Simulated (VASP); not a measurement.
**Pt: single point with PBE**

The system is Pt, a slab with vacuum.

```
Pt
1.0
     2.80855    0.00000    0.00000
     0.00000    3.97189    0.00000
     0.00000    0.00000   21.61710
Pt
5
Cartesian
  0.0000 0.0000 8.1396
  1.4043 1.9859 9.3096
  0.0000 0.0000 10.8085
  1.4043 1.9859 12.3075
  0.0000 0.0000 13.4775
```

```json
{
 "Program": "VASP 6.6.1",
 "Task": "single point",
 "Functional": "PBE",
 "Potentials or basis": "VASP PAW PBE potentials, release 64 (Pt)",
 "Cutoff": "520 eV",
 "k mesh": "14 × 10 × 1",
 "Occupations": "fermi-dirac, width 0.1 eV",
 "Spin": "no spin polarisation",
 "Dipole correction": "yes",
 "Further INCAR settings": "ALGO = Normal; EDIFF = 1e-06; NBANDS = 33"
}
```

* Largest force: 0.032 eV/Å
* Band gap on the k mesh: zero (bands 25 and 26 overlap by 0.79 eV)

Forces in eV/Å, atoms in the order of the input:
```
Pt   0.000  0.000  0.032
Pt   0.000  0.000 -0.008
Pt   0.000  0.000  0.000
Pt   0.000  0.000  0.008
Pt   0.000  0.000 -0.032
```

Levels at points of the mesh, in eV from the Fermi level:
```tsv
k point	band 22	band 23	band 24	band 25	band 26	band 27	band 28	band 29
(0.00, 0.00, 0.00)	-1.26	-1.06	-0.60	-0.23	0.01	0.15	0.51	1.73
(0.50, 0.00, 0.00)	-0.04	0.10	0.27	0.50	1.88	2.06	2.30	2.32
(0.00, 0.50, 0.00)	-0.65	-0.45	-0.18	-0.16	-0.12	-0.08	-0.06	0.26
(0.50, 0.50, 0.00)	0.05	0.06	0.09	0.30	1.14	1.50	4.21	4.52
```

It took 13 min on 1 thread of AMD EPYC (Zen 3) (shared host), peak memory 0.47 GiB.

Caveat: spin-orbit coupling is left out, which moves the levels of the heavy elements.
